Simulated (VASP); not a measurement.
**ZrPd2Se5: single point with PBE**

Crystal: ZrPd2Se5.

```
Zr Pd Se
1.0
     3.76503    0.00000    0.00000
    -1.88252    3.26061    0.00000
     0.00000    0.00000   15.74878
Zr Pd Se
1 2 5
Cartesian
  0.0000 0.0000 0.0000
  0.0000 2.1737 6.2357
  1.8825 1.0869 9.5131
  1.8825 1.0869 5.0208
  0.0000 2.1737 10.7280
  0.0000 0.0000 7.8744
  0.0000 2.1737 1.6001
  1.8825 1.0869 14.1487
```

| Property | Result |
| --- | --- |
| Program | VASP 6.6.1 |
| Task | single point |
| Functional | PBE |
| Potentials or basis | VASP PAW PBE potentials, release 64 (Zr_sv, Pd, Se) |
| Cutoff | 400 eV |
| k mesh | 12 × 12 × 2 |
| Occupations | gaussian, width 0.1 eV |
| Spin | no spin polarisation |
| Dipole correction | no |
| k mesh for the DOS | 18 × 18 × 3 |
| Occupations for the DOS | tetrahedron |
| Further INCAR settings | ALGO = Normal; EDIFF = 1e-06; NBANDS = 41 |

The valence electrons inside the program's atomic spheres are Zr 9.63; Pd 9.40; Se 3.74, 3.75, 3.88 (each value once).

Levels at points of the mesh, in eV from the Fermi level:
```tsv
k point	band 28	band 29	band 30	band 31	band 32	band 33	band 34	band 35
(0.00, 0.00, 0.00)	-0.18	-0.18	-0.02	0.95	0.95	1.16	1.16	1.51
(0.50, 0.00, 0.00)	-1.76	-1.46	-1.23	-0.66	0.02	0.24	1.73	1.90
```

Wall time 19 min on 1 thread of AMD EPYC 9755 128-Core Processor, on a shared host, peak memory 0.57 GiB.
